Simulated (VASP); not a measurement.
Runs of VASP 6.6.1 on GaP. The structure is that of space group F-43m (No. 216), or close to it. The cells are those of the table. 

```tsv
task	cell	k mesh	smearing	gap on the mesh (eV)	pressure (GPa)
single point	a = 3.798 Å, angles 60.0°, 2 atoms	10 × 10 × 10	gaussian 0.01 eV	1.38	1.1
single point	a = 3.750 Å, angles 60.0°, 2 atoms	10 × 10 × 10	gaussian 0.01 eV	1.31	5.1
relaxation of cell and atoms	relaxed to 1 GPa from a = 3.798 Å, angles 60.0°, 2 atoms	10 × 10 × 10	gaussian 0.01 eV	1.38	1.0
relaxation of cell and atoms	relaxed to 5 GPa from a = 3.750 Å, angles 60.0°, 2 atoms	10 × 10 × 10	gaussian 0.01 eV	1.31	5.0
single point	a = 3.798 Å, angles 60.0°, 2 atoms	8 × 8 × 8	gaussian 0.01 eV	(b)	1.1
single point	a = 3.812 Å, angles 60.0°, 2 atoms	8 × 8 × 8	gaussian 0.02 eV	1.43	0.1
single point	a = 3.647 Å, angles 60.0°, 2 atoms	10 × 10 × 10	gaussian 0.01 eV	(a)	16.1
```

Alike in all rows: level LDA; potentials or basis VASP PAW LDA potentials, release 64 (Ga_d, P); no spin polarisation; cutoff (eV) 500.

**Question.** Fill in the values left out.

**Answer.** (a) 1.12; (b) 1.41.

Caveats: the cell stands under pressure (at least some runs); the cell is relaxed towards a set pressure, so the run minimises the enthalpy, not the energy (at least some runs).

A k mesh can miss the band edges, and the runs leave out spin-orbit coupling on Ga.

Wall time of the runs with 2 atoms in the input: LDA single point (5 runs), 13 to 21 s each; LDA cell relaxation (2 runs), 33 to 44 s each. They ran on one MPI rank of Intel Xeon 8259CL or Intel Xeon 8481C. Launch command: `mpirun -np 1 vasp_std > vasp.out`. Each time covers all that its run computed. The hosts were shared with other jobs.
